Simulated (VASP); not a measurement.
# MgO (Fm-3m) in VASP: relaxation of cell and atoms with r2SCAN

Aim: the relaxation of cell and atoms of MgO with r2SCAN.

All numbers are computed with VASP 6.6.1; they aren't measurements. Logs are shortened: lines on timing, memory, paths and dates and some standing lists are left out, and cuts for length are marked.

### Step 1. The cell of the first run

It takes space group Fm-3m (No. 225, cubic). Conventional cell: a = 4.254 Å, b = 4.254 Å, c = 4.254 Å, α = 90.00°, β = 90.00°, γ = 90.00°. Within 2.8 Å of Mg (site symmetry m-3m) lie 6 O at 2.13 Å. O (site symmetry m-3m) has 6 Mg at 2.13 Å within 2.8 Å.

### Step 2. Relaxation of cell and atoms, r2SCAN

POSCAR

```
MgO
1.0
    0.0000000000      2.1268522615      2.1268522615
    2.1268522615      0.0000000000      2.1268522615
    2.1268522615      2.1268522615      0.0000000000
Mg O
1 1
Direct
    0.0000000000      0.0000000000      0.0000000000
    0.5000000000      0.5000000000      0.5000000000
```

INCAR.step1

```
  PREC = Accurate
  ENCUT = 920
  ISMEAR = -1
  SIGMA = 0.02
  LREAL = False
  LASPH = True
  NELM = 120
  GGA = PE
  ALGO = Normal
  EDIFF = 1E-5
  LWAVE = True
  LCHARG = False
  GGA_COMPAT = False
  IBRION = 2
  ISIF = 3
  EDIFFG = -0.005
  NELMIN = 4
  NSW = 100
```

INCAR.step2

```
  PREC = Accurate
  ENCUT = 920
  EDIFF = 1E-7
  ISMEAR = -1
  SIGMA = 0.02
  LREAL = False
  LASPH = True
  NELM = 120
  ALGO = Normal
  ISIF = 3
  LWAVE = False
  LCHARG = False
  METAGGA = R2SCAN
  LMIXTAU = True
  IBRION = 2
  NSW = 80
  EDIFFG = -0.005
  ISTART = 1
  GGA_COMPAT = False
  NELMIN = 4
```

KPOINTS

```
regular mesh
0
Gamma
  10 10 10
```

Potentials or basis: VASP PAW PBE potentials, release 64 (Mg_sv, O).

Run with:

```sh
> cat potpaw_PBE.64/Mg_sv/POTCAR potpaw_PBE.64/O/POTCAR > POTCAR
> cp INCAR.step1 INCAR
> mpirun -np 1 vasp_std > vasp.out
> cp INCAR.step2 INCAR
> mpirun -np 1 vasp_std > vasp.out
```

OUTCAR:

```text
PREC = Accurate
   ENCUT = 920
   EDIFF = 1E-7
   ISMEAR = -1
   LREAL = False
   LASPH = True
   NELM = 120
   ISIF = 3
   METAGGA = R2SCAN
   IBRION = 2
   NSW = 80
   EDIFFG = -0.005
   ISTART = 1
   NELMIN = 4

 ion  position               nearest neighbor table
   1  0.000  0.000  0.000-   2 2.13   2 2.13   2 2.13   2 2.13   2 2.13   2 2.13
   2  0.500  0.500  0.500-   1 2.13   1 2.13   1 2.13   1 2.13   1 2.13   1 2.13

  LATTYP: Found a face centered cubic cell.
 ALAT       =     4.2537045230

  Lattice vectors:

 A1 = (   0.0000000000,   2.1268522615,   2.1268522615)
 A2 = (   2.1268522615,   0.0000000000,   2.1268522615)
 A3 = (   2.1268522615,   2.1268522615,   0.0000000000)

Analysis of symmetry for initial positions (statically):
=====================================================================
 Subroutine PRICEL returns:
 Original cell was already a primitive cell.

 Routine SETGRP: Setting up the symmetry group for a
 face centered cubic supercell.

 Subroutine GETGRP returns: Found 48 space group operations
 (whereof 48 operations were pure point group operations)
 out of a pool of 48 trial point group operations.

The static configuration has the point symmetry O_h .

Analysis of symmetry for dynamics (positions and initial velocities):
=====================================================================
 Subroutine PRICEL returns:
 Original cell was already a primitive cell.

 Routine SETGRP: Setting up the symmetry group for a
 face centered cubic supercell.

 Subroutine GETGRP returns: Found 48 space group operations
 (whereof 48 operations were pure point group operations)
 out of a pool of 48 trial point group operations.

The dynamic configuration has the point symmetry O_h .

 Subroutine INISYM returns: Found 48 space group operations
 (whereof 48 operations are pure point group operations),
 and found     1 'primitive' translations

----------------------------------------------------------------------------------------

                                     Primitive cell

  volume of cell :      19.2416

  direct lattice vectors                    reciprocal lattice vectors
     0.000000000  2.126852261  2.126852261    -0.235089202  0.235089202  0.235089202
     2.126852261  0.000000000  2.126852261     0.235089202 -0.235089202  0.235089202
     2.126852261  2.126852261  0.000000000     0.235089202  0.235089202 -0.235089202

  length of vectors
     3.007823313  3.007823313  3.007823313     0.407186441  0.407186441  0.407186441

  position of ions in fractional coordinates (direct lattice)
     0.000000000  0.000000000  0.000000000
     0.500000000  0.500000000  0.500000000

  ion indices of the primitive-cell ions
   primitive index   ion index
                 1           1
                 2           2

----------------------------------------------------------------------------------------

 KPOINTS: regular mesh

Automatic generation of k-mesh.
 Grid dimensions read from file:
 generate k-points for:   10   10   10

 Generating k-lattice:

  Cartesian coordinates                     Fractional coordinates (reciprocal lattice)
    -0.023508920  0.023508920  0.023508920     0.100000000  0.000000000  0.000000000
     0.023508920 -0.023508920  0.023508920     0.000000000  0.100000000  0.000000000
     0.023508920  0.023508920 -0.023508920     0.000000000  0.000000000  0.100000000

  Length of vectors
     0.040718644  0.040718644  0.040718644

  Shift w.r.t. Gamma in fractional coordinates (k-lattice)
     0.000000000  0.000000000  0.000000000

 Subroutine IBZKPT returns following result:
 ===========================================

 Found     47 irreducible k-points:

 Following reciprocal coordinates:
            Coordinates               Weight
  0.000000  0.000000  0.000000      1.000000
  0.100000  0.000000  0.000000      8.000000
  0.200000  0.000000  0.000000      8.000000
  0.300000  0.000000  0.000000      8.000000
  0.400000  0.000000  0.000000      8.000000
  0.500000  0.000000  0.000000      4.000000
[... 16 lines left out ...]
  0.300000  0.300000  0.000000      6.000000
  0.400000  0.300000  0.000000     24.000000
 [... further k-points ...]
   k-points           NKPTS =     47   k-points in BZ     NKDIM =     47   number of bands    NBANDS=     12
   number of dos      NEDOS =    301   number of ions     NIONS =      2
   total plane-waves  NPLWV =  27000
   dimension x,y,z NGX =    30 NGY =   30 NGZ =   30
   dimension x,y,z NGXF=    60 NGYF=   60 NGZF=   60
   ions per type =               1   1
   NGX,Y,Z   is equivalent  to a cutoff of  16.58, 16.58, 16.58 a.u.
   NGXF,Y,Z  is equivalent  to a cutoff of  33.16, 33.16, 33.16 a.u.
 SYSTEM =  unknown system
   PREC   = accura    normal or accurate (medium, high low for compatibility)
   ISTART =      1    job   : 0-new  1-cont  2-samecut
   ICHARG =      0    charge: 1-file 2-atom 10-const
   ISPIN  =      1    spin polarized calculation?
   LNONCOLLINEAR =      F non collinear calculations
   LSORBIT =      F    spin-orbit coupling
   LASPH  =      T    aspherical Exc in radial PAW
   ENCUT  =  920.0 eV  67.62 Ry    8.22 a.u.   7.44  7.44  7.44*2*pi/ulx,y,z
   NELM   =    120;   NELMIN=  4; NELMDL=  0     # of ELM steps
   EDIFF  = 0.1E-06   stopping-criterion for ELM
   LREAL  =      F    real-space projection
   EDIFFG = -.5E-02   stopping-criterion for IOM
   NSW    =     80    number of steps for IOM
   IBRION =      2    ionic relax: 0-MD 1-quasi-New 2-CG
   NFREE  =      1    steps in history (QN), initial steepest desc. (CG)
   ISIF   =      3    stress and relaxation
   ISYM   =      2    0-nonsym 1-usesym 2-fastsym
   POTIM  = 0.5000    time-step for ionic-motion
   TEBEG  =    0.0;   TEEND  =   0.0 temperature during run
   PSTRESS=    0.0 pullay stress
   NELECT =      16.0000    total number of electrons
   NUPDOWN=      -1.0000    fix difference up-down
   EMIN   =  10.00;   EMAX   =-10.00  energy-range for DOS
   EFERMI =   0.00;   METHOD = LEGACY
   ISMEAR =    -1;   SIGMA  =   0.02  broadening in eV -4-tet -1-fermi 0-gaus
   EFERMI_NEDOS =   21; number of points for ismear=-14 and -15
   IALGO  =     38    algorithm
   IMIX   =      4    mixing-type and parameters
     AMIX     =   0.40;   BMIX     =  1.00
     AMIX_MAG =   1.60;   BMIX_MAG =  1.00
  volume/ion in A,a.u.               =       9.62        64.92
  Fermi-wavevector in a.u.,A,eV,Ry     =   1.539457  2.909152 32.244817  2.369927
  Thomas-Fermi vector in A             =   2.645682
   LORBIT       =      0    0 simple, 1 ext, 2 COOP (PROOUT), +10 PAW based schemes
   METAGGA = R2SCAN    functional components
   LHFCALC =     F    Hartree Fock is set to
   AEXX    =    0.0000 exact exchange contribution
   IVDW    =     0    specifies the selected vdW correction
   LEPSILON=     F    determine dielectric tensor
   LRPA    =     F    only Hartree local field effects (RPA)
 conjugate gradient relaxation of ions
 non-spin polarized calculation
  energy-cutoff  :      920.00
  volume of cell :       19.24
 maximum number of plane-waves:      1243
 NGX is ok and might be reduce to    30

--------------------------------------- Ionic step        1  -------------------------------------------

 number of electron      15.9999993 magnetization

 Free energy of the ion-electron system (eV)
  ---------------------------------------------------
  ext. energy  EPLUGINS =         0.00000000
  ---------------------------------------------------
  free energy    TOTEN  =       -16.14624189 eV

  energy without entropy =      -16.14624189  energy(sigma->0) =      -16.14624189

------------------------ aborting loop because EDIFF is reached ----------------------------------------

  FORCE on cell =-STRESS in cart. coord.  units (eV):
  Direction    XX          YY          ZZ          XY          YZ          ZX
  --------------------------------------------------------------------------------------
  -------------------------------------------------------------------------------------
  Total       -0.5866684     -0.5866684     -0.5866684      0.0000000      0.0000000     -0.0000000
  in kB      -48.8496360    -48.8496360    -48.8496360      0.0000000      0.0000000     -0.0000000
  external PRESSURE =     -48.8496360 kB  Pullay stress =       0.0000000 kB
[... 93 lines left out ...]
  energy  without entropy=      -16.1553472305  energy(sigma->0) =      -16.15534723

--------------------------------------- Ionic step        4  -------------------------------------------

 number of electron      15.9999998 magnetization

 Free energy of the ion-electron system (eV)
  ---------------------------------------------------
  ext. energy  EPLUGINS =         0.00000000
  ---------------------------------------------------
  free energy    TOTEN  =       -16.15534901 eV

  energy without entropy =      -16.15534901  energy(sigma->0) =      -16.15534901

 E-fermi :   2.9877     XC(G=0): -12.0550

 val. band max:        2.5229354919   @ k =   0.0000   0.0000   0.0000
 cond. band min:       8.1933546547   @ k =   0.0000   0.0000   0.0000
 fundamental gap:      5.6704191628
 Fermi energy:         2.9877471867

 k-point     1 :       0.0000    0.0000    0.0000
  band No.  band energies     occupation
      1     -72.4394      2.00000
      2     -37.5254      2.00000
      3     -37.5254      2.00000
      4     -37.5254      2.00000
      5     -15.6769      2.00000
      6       2.5229      2.00000
      7       2.5229      2.00000
      8       2.5229      2.00000
      9       8.1934      0.00000
     10      19.3997      0.00000
     11      19.3997      0.00000
     12      19.3997      0.00000
[... 331 lines left out ...]
 k-point    24 :       0.4000    0.3000    0.0000
  band No.  band energies     occupation
      1     -72.4306      2.00000
      2     -37.5848      2.00000
      3     -37.5492      2.00000
      4     -37.5468      2.00000
      5     -14.4634      2.00000
      6      -1.0457      2.00000
      7       1.2084      2.00000
      8       1.4216      2.00000
      9      13.1713      0.00000
     10      13.6946      0.00000
     11      17.3982      0.00000
     12      22.1065      0.00000

 [... further k-points ...]

------------------------ aborting loop because EDIFF is reached ----------------------------------------

  FORCE on cell =-STRESS in cart. coord.  units (eV):
  Direction    XX          YY          ZZ          XY          YZ          ZX
  --------------------------------------------------------------------------------------
  -------------------------------------------------------------------------------------
  Total        0.0000002      0.0000002      0.0000002      0.0000000     -0.0000000      0.0000000
  in kB        0.0000147      0.0000147      0.0000147      0.0000000     -0.0000000      0.0000000
  external PRESSURE =       0.0000147 kB  Pullay stress =       0.0000000 kB
[... 17 lines left out ...]
  FREE ENERGIE OF THE ION-ELECTRON SYSTEM (eV)
  ---------------------------------------------------
  free  energy   TOTEN  =       -16.1553490134 eV

  energy  without entropy=      -16.1553490134  energy(sigma->0) =      -16.15534901

 reached required accuracy - stopping structural energy minimisation
```

It took 3.1 min on 1 thread of Intel Xeon 6975P-C (Granite Rapids), shared host; peak memory 0.19 GiB.

What came out:

```yaml
Free_energy: -16.1553 eV
Relaxed_volume: 9.32 Å³/atom
Relaxed_cell: a = 2.976 Å, b = 2.976 Å, c = 2.976 Å, α = 60.00°, β = 60.00°, γ = 60.00°
Space_group_after_relaxing_to_0.1_Å: Fm-3m (No. 225)
Energy_gained_by_relaxing: 4.6 meV/atom
Ionic_steps: 4
Pressure_after_relaxing: 0.0 GPa
Band_gap_on_the_k_mesh: 5.67 eV
```

Step by step:
| step | energy change (eV) | largest force (eV/Å) | pressure (GPa) | volume (Å³) |
| --- | --- | --- | --- | --- |
| 1 | 0.0000 | 0.0000 | -4.88 | 19.24 |
| 2 | -0.0078 | 0.0000 | 1.83 | 18.44 |
| 3 | -0.0091 | 0.0000 | -0.14 | 18.65 |
| 4 | -0.0091 | 0.0000 | 0.00 | 18.64 |

Final structure:
```xyz
2
Lattice="0.0000 2.1043 2.1043 2.1043 0.0000 2.1043 2.1043 2.1043 0.0000" Properties=species:S:1:pos:R:3 pbc="T T T"
Mg    2.1043    2.1043    0.0000
O     2.1043    2.1043    2.1043
```

Caveat: the PAW data sets were made with another functional, which shifts forces and pressure a little.
